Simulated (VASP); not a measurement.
**Ti2RuC3: relaxation of cell and atoms with PBE**

Crystal: Ti2RuC3.

```xyz
6
Lattice="4.3211 0.0000 0.0000 -2.1605 3.7422 0.0000 0.0000 0.0000 5.2161" Properties=species:S:1:pos:R:3 pbc="T T T"
Ti    0.0000    2.4948    2.6080
Ti    2.1605    1.2474    2.6080
Ru    0.0000    0.0000    0.0000
C     2.1605    0.0000    0.0000
C    -1.0803    1.8711    0.0000
C     1.0803    1.8711    0.0000
```

The cell was generated, and may not be a known phase.

- Program: VASP 6.6.1
- Task: relaxation of cell and atoms
- Functional: PBE
- Potentials or basis: VASP PAW PBE potentials, release 64 (Ti_sv, Ru_pv, C)
- Cutoff: 600 eV
- k mesh: 4 × 4 × 3
- Occupations: gaussian, width 0.2 eV
- Spin: no spin polarisation
- Dipole correction: no
- Further INCAR settings: ALGO = Normal; EDIFF = 1e-07; IBRION = 2; EDIFFG = -0.08; NSW = 36; ISIF = 3

```
Relaxed volume                        : 10.55 Å³/atom
Relaxed cell                          : a = 4.818 Å, b = 4.818 Å, c = 3.149 Å, α = 90.00°, β = 90.00°, γ = 120.00°
Space group after relaxing (to 0.1 Å) : P6/mmm (No. 191)
Pressure after relaxing               : 1.0 GPa
Band gap on the k mesh                : zero (bands 25 and 26 overlap by 0.83 eV)
```

Stress tensor (GPa, compression positive):
```
1.02 0.00 0.00
0.00 1.02 0.00
0.00 0.00 0.94
```

Final structure:
```
CELL_PARAMETERS angstrom
4.81788 0.00000 0.00000
-2.40894 4.17240 0.00000
0.00000 0.00000 3.14897
ATOMIC_POSITIONS crystal
Ti 0.33333 0.66667 0.50000
Ti 0.66667 0.33333 0.50000
Ru 0.00000 0.00000 0.00000
C 0.50000 0.00000 0.00000
C 0.00000 0.50000 0.00000
C 0.50000 0.50000 0.00000
```

Levels at points of the mesh, in eV from the Fermi level:
| k point | band 22 | band 23 | band 24 | band 25 | band 26 | band 27 | band 28 | band 29 |
| --- | --- | --- | --- | --- | --- | --- | --- | --- |
| (0.00, 0.00, 0.00) | -0.76 | -0.67 | -0.58 | -0.58 | -0.49 | 1.93 | 1.93 | 2.90 |
| (0.50, 0.00, 0.00) | -2.39 | -2.09 | -0.13 | -0.06 | 0.48 | 2.27 | 2.36 | 2.59 |

It took 7.6 min on 1 thread of Intel(R) Xeon(R) Processor (Emerald Rapids), on a shared host, peak memory 0.26 GiB.

Caveat: the k points lie up to 0.67 Å⁻¹ apart in the final cell, too coarse for converged energies and pressures of a metal; the volume moved by over 15 % at a fixed basis, so the end points are rough.
